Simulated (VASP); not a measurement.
# Si63HC2 (a cell with a defect) in VASP: single point with PBE

Aim: the single point of Si63HC2 (a cell with a defect) with PBE.

Program: VASP 6.6.1. These are calculated values, not measurements. Logs are shortened: lines on timing, memory, paths and dates and some standing lists are left out, and cuts for length are marked.

### Step 1. The cell of the first run

The cell holds a defect, 66 atoms: a = 10.940 Å, b = 10.940 Å, c = 10.940 Å, α = 90.00°, β = 90.00°, γ = 90.00°.

### Step 2. Single point, PBE, collinear spin

Input file INCAR:

```
SYSTEM = Si63HC2
  ALGO = Normal
  EDIFF = 1E-6
  ENCUT = 520
  GGA = PE
  ISIF = 2
  ISMEAR = 0
  ISPIN = 2
  ISYM = 0
  LASPH = .TRUE.
  LCHARG = .TRUE.
  LELF = .TRUE.
  LORBIT = 11
  LREAL = Auto
  LVHAR = .TRUE.
  LWAVE = .FALSE.
  MAGMOM = 0 0 0 0 0 0 0 0 0 0 0 0 0 0 0 0 0 0 0 0 0 0 0 0 0 0 0 0 0 0 0 0 0 0 0 0 0 0 0 0 0 0 0 0 0 0 0 0 0 0 0 0 0 0 0 0 0 0 0 0 0 0 0 0 1 0
  NBANDS = 174
  NELM = 150
  NUPDOWN = 1.0
  PREC = Accurate
  SIGMA = 0.01
```

Input file KPOINTS:

```
k-points
0
G
  1 1 1
  0 0 0
```

Input file POSCAR:

```
Si63HC2
1.0
   10.9403372000      0.0000000000      0.0000000000
    0.0000000000     10.9403372000      0.0000000000
    0.0000000000      0.0000000000     10.9403372000
Si C H
63 2 1
Direct
    0.0008372662      0.0009505138      0.0000978811
    0.1248389572      0.1249529703      0.1274458037
    0.0031907139      0.2516796524      0.2541482738
    0.1302512810      0.3781014376      0.3770541661
    0.2515655226      0.0033025101      0.2541468505
    0.3779877554      0.1303638322      0.3770515724
    0.2482502728      0.2483656223     -0.0000932855
    0.3741393532      0.3742528971      0.1212418808
   -0.0004911643     -0.0003766789      0.4999581683
    0.1277630697      0.1278742972      0.6238964837
   -0.0006175600      0.2508720222      0.7480501465
    0.1229089342      0.3743640344      0.8760052193
    0.2507609033     -0.0005037564      0.7480529149
    0.3742510143      0.1230253369      0.8760070577
    0.2603601452      0.2604706720      0.5069298644
    0.3868727128      0.3869818845      0.6429588656
   -0.0020685858      0.4999801897     -0.0008805503
    0.1209991551      0.6260332858      0.1235154027
    0.0006911321      0.7519630226      0.2522671995
    0.1301803108      0.8726442201      0.3770426918
    0.2484923926      0.5012404115      0.2431951260
    0.3873030473      0.6177420670      0.3606667213
    0.2478161029      0.7533374415      0.0035009792
    0.3745045967      0.8778801307      0.1268909468
    0.0006705565      0.5008048865      0.5000329559
    0.1282522676      0.6239471188      0.6241053152
    0.0018365369      0.7503933970      0.7478888884
    0.1253027815      0.8762215629      0.8739732729
    0.2478098389      0.5036367161      0.7582932348
    0.3734915766      0.6290257492      0.8801456955
    0.2607485788      0.7409123863      0.4975566433
    0.3770717069      0.8731153046      0.6239073687
    0.4998640435     -0.0019539017     -0.0008782915
    0.6259219115      0.1211103081      0.1235168849
    0.5011270804      0.2486054558      0.2431943470
    0.6176203765      0.3874201486      0.3606694173
    0.7518530451      0.0008043211      0.2522702940
    0.8725301660      0.1302971979      0.3770454150
    0.7532254181      0.2479279216      0.0035020779
    0.8777689857      0.3746179328      0.1268902320
    0.5006910798      0.0007856860      0.5000334111
    0.6238359943      0.1283665029      0.6241052011
    0.5035261773      0.2479220411      0.7582956720
    0.6289140323      0.3736057315      0.8801480498
    0.7502784782      0.0019464163      0.7478887950
    0.8761079313      0.1254142469      0.8739719226
    0.7407959258      0.2608668943      0.4975561919
    0.8730007917      0.3771866072      0.6239081012
    0.5007496446      0.5008634188      0.0000822146
    0.6282853644      0.6283978988      0.1197009819
    0.5052836781      0.7539818256      0.2447870445
    0.6264229999      0.8746532101      0.3763126334
    0.7538658124      0.5053933039      0.2447872240
    0.8745385979      0.6265340160      0.3763092835
    0.7534983836      0.7536147031     -0.0021846411
    0.8767586635      0.8768714932      0.1263234302
    0.6088213559      0.6089335211      0.6302121286
    0.4988542396      0.7498070686      0.7528977200
    0.6262882986      0.8761705315      0.8730430496
    0.7496953013      0.4989706435      0.7529006949
    0.8760572704      0.6264073283      0.8730425976
    0.7399549990      0.7400658398      0.5035060284
    0.8711952362      0.8713073493      0.6239821423
    0.4810561783      0.4811778808      0.4309476946
    0.4958249829      0.4959438383      0.5645550788
    0.4097778147      0.4099047356      0.4137425197
```

Potentials or basis: VASP PAW PBE potentials, release 64 (Si, C, H).

Command:

```sh
$ cat potpaw_PBE.64/Si/POTCAR potpaw_PBE.64/C/POTCAR potpaw_PBE.64/H/POTCAR > POTCAR
$ mpirun -np 1 vasp_gam > vasp.out
```

OUTCAR:

```text
SYSTEM = Si63HC2
   EDIFF = 1E-6
   ENCUT = 520
   GGA = PE
   ISIF = 2
   ISMEAR = 0
   ISPIN = 2
   ISYM = 0
   LASPH = .TRUE.
   LORBIT = 11
   LREAL = Auto
   NELM = 150
   NUPDOWN = 1.0
   PREC = Accurate

 ion  position               nearest neighbor table
   1  0.001  0.001  0.000-  56 2.36  46 2.37  28 2.37   2 2.37
   2  0.125  0.125  0.127-   7 2.36   3 2.37   5 2.37   1 2.37
   3  0.003  0.252  0.254-  38 2.37   2 2.37  40 2.37   4 2.38
   4  0.130  0.378  0.377-  25 2.37  21 2.37   3 2.38  15 2.39
   5  0.252  0.003  0.254-  20 2.37   2 2.37  24 2.37   6 2.38
   6  0.378  0.130  0.377-  41 2.37  35 2.37   5 2.38  15 2.39
[... 56 lines left out ...]
  63  0.871  0.871  0.624-  27 2.37  45 2.37   9 2.40  62 2.42
  64  0.481  0.481  0.431-  66 1.12  65 1.48  22 1.97  36 1.97
  65  0.496  0.496  0.565-  64 1.48  57 1.89  16 1.89
  66  0.410  0.410  0.414-  64 1.12

IMPORTANT INFORMATION: All symmetrisations will be switched off!
NOSYMM: (Re-)initialisation of all symmetry stuff for point group C_1.

----------------------------------------------------------------------------------------

                                     Primitive cell

  volume of cell :    1309.4597

  direct lattice vectors                    reciprocal lattice vectors
    10.940337200  0.000000000  0.000000000     0.091404861  0.000000000  0.000000000
     0.000000000 10.940337200  0.000000000     0.000000000  0.091404861  0.000000000
     0.000000000  0.000000000 10.940337200     0.000000000  0.000000000  0.091404861

  length of vectors
    10.940337200 10.940337200 10.940337200     0.091404861  0.091404861  0.091404861

  position of ions in fractional coordinates (direct lattice)
     0.000837266  0.000950514  0.000097881
     0.124838957  0.124952970  0.127445804
     0.003190714  0.251679652  0.254148274
     0.130251281  0.378101438  0.377054166
     0.251565523  0.003302510  0.254146850
     0.377987755  0.130363832  0.377051572
[... 58 lines left out ...]
     0.495824983  0.495943838  0.564555079
     0.409777815  0.409904736  0.413742520

  ion indices of the primitive-cell ions
   primitive index   ion index
                 1           1
                 2           2
                 3           3
                 4           4
                 5           5
                 6           6
[... 58 lines left out ...]
                65          65
                66          66

----------------------------------------------------------------------------------------

 KPOINTS: k-points

Automatic generation of k-mesh.
 Grid dimensions read from file:
 generate k-points for:    1    1    1

 Generating k-lattice:

  Cartesian coordinates                     Fractional coordinates (reciprocal lattice)
     0.091404861  0.000000000  0.000000000     1.000000000  0.000000000  0.000000000
     0.000000000  0.091404861  0.000000000     0.000000000  1.000000000  0.000000000
     0.000000000  0.000000000  0.091404861     0.000000000  0.000000000  1.000000000

  Length of vectors
     0.091404861  0.091404861  0.091404861

  Shift w.r.t. Gamma in fractional coordinates (k-lattice)
     0.000000000  0.000000000  0.000000000

 Subroutine IBZKPT returns following result:
 ===========================================

 Found      1 irreducible k-points:

 Following reciprocal coordinates:
            Coordinates               Weight
  0.000000  0.000000  0.000000      1.000000
   k-points           NKPTS =      1   k-points in BZ     NKDIM =      1   number of bands    NBANDS=    174
   number of dos      NEDOS =    301   number of ions     NIONS =     66
   total plane-waves  NPLWV = 592704
   dimension x,y,z NGX =    84 NGY =   84 NGZ =   84
   dimension x,y,z NGXF=   168 NGYF=  168 NGZF=  168
   ions per type =              63   2   1
   NGX,Y,Z   is equivalent  to a cutoff of  12.76, 12.76, 12.76 a.u.
   NGXF,Y,Z  is equivalent  to a cutoff of  25.53, 25.53, 25.53 a.u.
 SYSTEM =  Si63HC2
   PREC   = accura    normal or accurate (medium, high low for compatibility)
   ISTART =      0    job   : 0-new  1-cont  2-samecut
   ICHARG =      2    charge: 1-file 2-atom 10-const
   ISPIN  =      2    spin polarized calculation?
   LNONCOLLINEAR =      F non collinear calculations
   LSORBIT =      F    spin-orbit coupling
   LASPH  =      T    aspherical Exc in radial PAW
   ENCUT  =  520.0 eV  38.22 Ry    6.18 a.u.  20.34 20.34 20.34*2*pi/ulx,y,z
   NELM   =    150;   NELMIN=  2; NELMDL= -5     # of ELM steps
   EDIFF  = 0.1E-05   stopping-criterion for ELM
   LREAL  =      T    real-space projection
   EDIFFG = 0.1E-04   stopping-criterion for IOM
   NSW    =      0    number of steps for IOM
   IBRION =     -1    ionic relax: 0-MD 1-quasi-New 2-CG
   NFREE  =      0    steps in history (QN), initial steepest desc. (CG)
   ISIF   =      2    stress and relaxation
   ISYM   =      0    0-nonsym 1-usesym 2-fastsym
   POTIM  = 0.5000    time-step for ionic-motion
   TEBEG  =    0.0;   TEEND  =   0.0 temperature during run
   PSTRESS=    0.0 pullay stress
   NELECT =     261.0000    total number of electrons
   NUPDOWN=       1.0000    fix difference up-down
   EMIN   =  10.00;   EMAX   =-10.00  energy-range for DOS
   EFERMI =   0.00;   METHOD = LEGACY
   ISMEAR =     0;   SIGMA  =   0.01  broadening in eV -4-tet -1-fermi 0-gaus
   EFERMI_NEDOS =   21; number of points for ismear=-14 and -15
   IALGO  =     38    algorithm
   IMIX   =      4    mixing-type and parameters
     AMIX     =   0.40;   BMIX     =  1.00
     AMIX_MAG =   1.60;   BMIX_MAG =  1.00
  volume/ion in A,a.u.               =      19.84       133.89
  Fermi-wavevector in a.u.,A,eV,Ry     =   0.956293  1.807132 12.442477  0.914496
  Thomas-Fermi vector in A             =   2.085208
   LORBIT       =     11    0 simple, 1 ext, 2 COOP (PROOUT), +10 PAW based schemes
   GGA     = PE    functional components
   LHFCALC =     F    Hartree Fock is set to
   AEXX    =    0.0000 exact exchange contribution
   IVDW    =     0    specifies the selected vdW correction
   LEPSILON=     F    determine dielectric tensor
   LRPA    =     F    only Hartree local field effects (RPA)
 spin polarized calculation
 Gauss-broadening in eV      SIGMA  =   0.01
  energy-cutoff  :      520.00
  volume of cell :     1309.46
 maximum number of plane-waves:     17637
 NGX is ok and might be reduce to    84
   NGX = 41   NGY = 41   NGZ = 41

 number of electron     260.9999998 magnetization       1.0000000

 Free energy of the ion-electron system (eV)
  ---------------------------------------------------
  ext. energy  EPLUGINS =         0.00000000
  ---------------------------------------------------
  free energy    TOTEN  =      -354.98624572 eV

  energy without entropy =     -354.98624572  energy(sigma->0) =     -354.98624572

 E-fermi :   5.7149     XC(G=0):  -9.3216

 val. band max:        5.6176989005   @ k =   0.0000   0.0000   0.0000
 cond. band min:       5.8712368738   @ k =   0.0000   0.0000   0.0000
 fundamental gap:      0.2535379733
 Fermi energy:         5.7149016095

 spin component 1

 k-point     1 :       0.0000    0.0000    0.0000
  band No.  band energies     occupation
      1      -9.3804      1.00000
      2      -6.1043      1.00000
      3      -5.6385      1.00000
      4      -5.1395      1.00000
      5      -5.1339      1.00000
      6      -5.1274      1.00000
[... 134 lines left out ...]
    141       6.8151      0.00000
    142       6.9296      0.00000
 Fermi energy:         5.7149016095

 spin component 2

 k-point     1 :       0.0000    0.0000    0.0000
  band No.  band energies     occupation
      1      -9.2123      1.00000
      2      -6.0949      1.00000
      3      -5.5262      1.00000
      4      -5.1279      1.00000
      5      -5.1233      1.00000
      6      -5.1161      1.00000
[... 134 lines left out ...]
    141       6.8257      0.00000
    142       6.9352      0.00000
 [bands above 142 left out]

------------------------ aborting loop because EDIFF is reached ----------------------------------------

  FORCE on cell =-STRESS in cart. coord.  units (eV):
  Direction    XX          YY          ZZ          XY          YZ          ZX
  --------------------------------------------------------------------------------------
  -------------------------------------------------------------------------------------
  Total       -3.0713354     -3.0756096     11.5574180      0.7734359     -1.0198316     -1.0184496
  in kB       -3.7579042     -3.7631339     14.1409725      0.9463304     -1.2478056     -1.2461147
  external PRESSURE =       2.2066448 kB  Pullay stress =       0.0000000 kB

 VOLUME and BASIS-vectors are now :
 -----------------------------------------------------------------------------
  energy-cutoff  :      520.00
  volume of cell :     1309.46
      direct lattice vectors                 reciprocal lattice vectors
    10.940337200  0.000000000  0.000000000     0.091404861  0.000000000  0.000000000
     0.000000000 10.940337200  0.000000000     0.000000000  0.091404861  0.000000000
     0.000000000  0.000000000 10.940337200     0.000000000  0.000000000  0.091404861

 POSITION                                       TOTAL-FORCE (eV/Angst)
 -----------------------------------------------------------------------------------
      0.00916      0.01040      0.00107         0.000751      0.000854     -0.001660
      1.36578      1.36703      1.39430        -0.001664     -0.000368      0.000351
      0.03491      2.75346      2.78047         0.001371      0.001555     -0.000679
      1.42499      4.13656      4.12510        -0.000047     -0.001038      0.000516
      2.75221      0.03613      2.78045         0.001247      0.000868     -0.001077
      4.13531      1.42622      4.12507        -0.001876     -0.000254      0.000417
[... 58 lines left out ...]
      5.42449      5.42579      6.17642        -0.001452     -0.004392      0.032119
      4.48311      4.48450      4.52648        -0.017108     -0.017089     -0.005834
 -----------------------------------------------------------------------------------
    total drift:                                0.006651     -0.005946      0.017678

  FREE ENERGIE OF THE ION-ELECTRON SYSTEM (eV)
  ---------------------------------------------------
  free  energy   TOTEN  =      -354.9862457178 eV

  energy  without entropy=     -354.9862457178  energy(sigma->0) =     -354.98624572

 total charge

# of ion       s       p       d       tot
------------------------------------------
    1        0.738   0.945   0.000   1.683
    2        0.737   0.945   0.000   1.682
    3        0.738   0.941   0.000   1.679
    4        0.738   0.937   0.000   1.675
    5        0.738   0.941   0.000   1.679
    6        0.738   0.937   0.000   1.675
[... 58 lines left out ...]
   65        0.858   1.572   0.000   2.431
   66        0.622   0.048   0.000   0.670
--------------------------------------------------
tot         48.894  62.521   0.000 111.415

 magnetization (x)

# of ion       s       p       d       tot
------------------------------------------
    1        0.000   0.002   0.000   0.002
    2        0.000   0.002   0.000   0.002
    3        0.000   0.001   0.000   0.001
    4        0.000   0.002   0.000   0.002
    5        0.000   0.001   0.000   0.001
    6        0.000   0.002   0.000   0.002
[... 58 lines left out ...]
   65        0.013   0.206   0.000   0.220
   66       -0.000   0.000   0.000  -0.000
--------------------------------------------------
tot          0.062   0.346   0.000   0.408
```

Run time: 14 min. Hardware: 1 thread of Oxide Virtual Turin-like, shared host; peak memory 1.5 GiB.

Results:

```yaml
Free_energy: -354.9862 eV
Pressure: 0.2 GPa
Largest_force: 0.032 eV/Å
Net_moment: 1.00 μB per cell
Site_moments: Si +0.00, -0.00, -0.01, +0.01, +0.02 (each value once); C -0.01, +0.22; H -0.00 μB
Valence_electrons_inside_the_program's_atomic_spheres: Si 1.68, 1.69, 1.65, 1.66, 1.67, 1.70 (each value once); C 2.51, 2.43; H 0.67
```

Forces in eV/Å, atoms in the order of the input:
```
Si   0.001  0.001 -0.002
Si  -0.002  0.000  0.000
Si   0.001  0.002 -0.001
Si   0.000 -0.001  0.001
Si   0.001  0.001 -0.001
Si  -0.002  0.000  0.000
Si   0.000  0.000 -0.003
Si   0.000 -0.001  0.002
Si   0.000  0.000  0.000
Si  -0.002  0.000  0.004
Si   0.000  0.000 -0.001
Si   0.000 -0.001  0.000
Si   0.000  0.000 -0.001
Si  -0.001 -0.001  0.001
Si  -0.002 -0.002 -0.005
Si  -0.007 -0.008  0.010
Si   0.001  0.000 -0.002
Si   0.001  0.001  0.000
Si  -0.002  0.001  0.000
Si   0.001  0.000 -0.001
Si  -0.001  0.001  0.001
Si  -0.003  0.005 -0.007
Si   0.000  0.001  0.000
Si   0.001  0.000  0.001
Si  -0.001  0.001 -0.001
Si  -0.001  0.000  0.001
Si   0.002 -0.001 -0.001
Si  -0.001  0.002  0.001
Si   0.001  0.001 -0.003
Si   0.000 -0.001  0.000
Si  -0.001  0.003 -0.002
Si   0.000  0.002 -0.001
Si   0.000  0.001 -0.002
Si   0.001  0.002  0.000
Si   0.001  0.000  0.000
Si   0.005 -0.003 -0.007
Si   0.001 -0.002 -0.001
Si   0.000  0.001 -0.002
Si   0.001  0.001  0.000
Si   0.001  0.001  0.001
Si   0.000  0.000 -0.001
Si  -0.001 -0.001  0.002
Si   0.001  0.001 -0.003
Si  -0.001  0.000  0.001
Si   0.000  0.001 -0.001
Si   0.002 -0.001  0.000
Si   0.003 -0.002 -0.001
Si   0.002  0.000 -0.001
Si   0.000  0.000 -0.001
Si  -0.001  0.000  0.001
Si  -0.001 -0.002  0.001
Si   0.001  0.001  0.001
Si  -0.002 -0.001  0.001
Si   0.001  0.001  0.001
Si   0.001  0.001 -0.004
Si   0.000  0.000  0.000
Si   0.009  0.009  0.014
Si  -0.001 -0.001 -0.002
Si   0.000  0.000  0.001
Si  -0.001 -0.001 -0.003
Si   0.000  0.000  0.001
Si   0.003  0.004 -0.003
Si   0.001  0.001  0.004
C    0.008  0.007 -0.012
C   -0.001 -0.004  0.032
H   -0.017 -0.017 -0.006
```

Caveat: the k points lie up to 0.57 Å⁻¹ apart; the total moment is fixed, so each spin has its own Fermi level and the state may be an excited one.
